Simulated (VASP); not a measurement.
Runs of VASP 6.6.1 on Mn. The structure is that of space group Im-3m (No. 229), or close to it. The cells are those of the table. This isn't the form of Mn at room conditions, which is a 58-atom cubic cell.

| cell | k mesh | gap on the mesh (eV) | pressure (GPa) |
| --- | --- | --- | --- |
| a = 2.458 Å, angles 109.5°, 1 atom | 55 × 55 × 55 | none | -14.4 |
| a = 2.378 Å, angles 109.5°, 1 atom | 55 × 55 × 55 | none | 12.2 |
| a = 2.362 Å, angles 109.5°, 1 atom | 55 × 55 × 55 | none | (a) |
| a = 2.458 Å, angles 109.5°, 1 atom | 28 × 28 × 28 | none | -14.4 |

Alike in all rows: task single point; level PBE; potentials or basis VASP PAW PBE potentials, release 64 (Mn_pv); no spin polarisation; cutoff (eV) 520; smearing fermi-dirac 0.0612256 eV.

Q: Estimate the missing entries.

A: (a) 19.5.

Caveats: the run has no spin polarisation; the cell stands under tension (at least some runs); the cell stands under pressure (at least some runs).

A gap of «none» marks levels without a gap at the run's occupations.

Run times: 4 timed runs behind this (PBE single point) took 52 s to 5.6 min of wall time each, on one MPI rank of Intel Xeon 8259CL or Intel Xeon Platinum 8259CL (Skylake/Cascade Lake). Launch command: `mpirun -np 1 vasp_std > vasp.out`. The hosts were shared with other jobs.
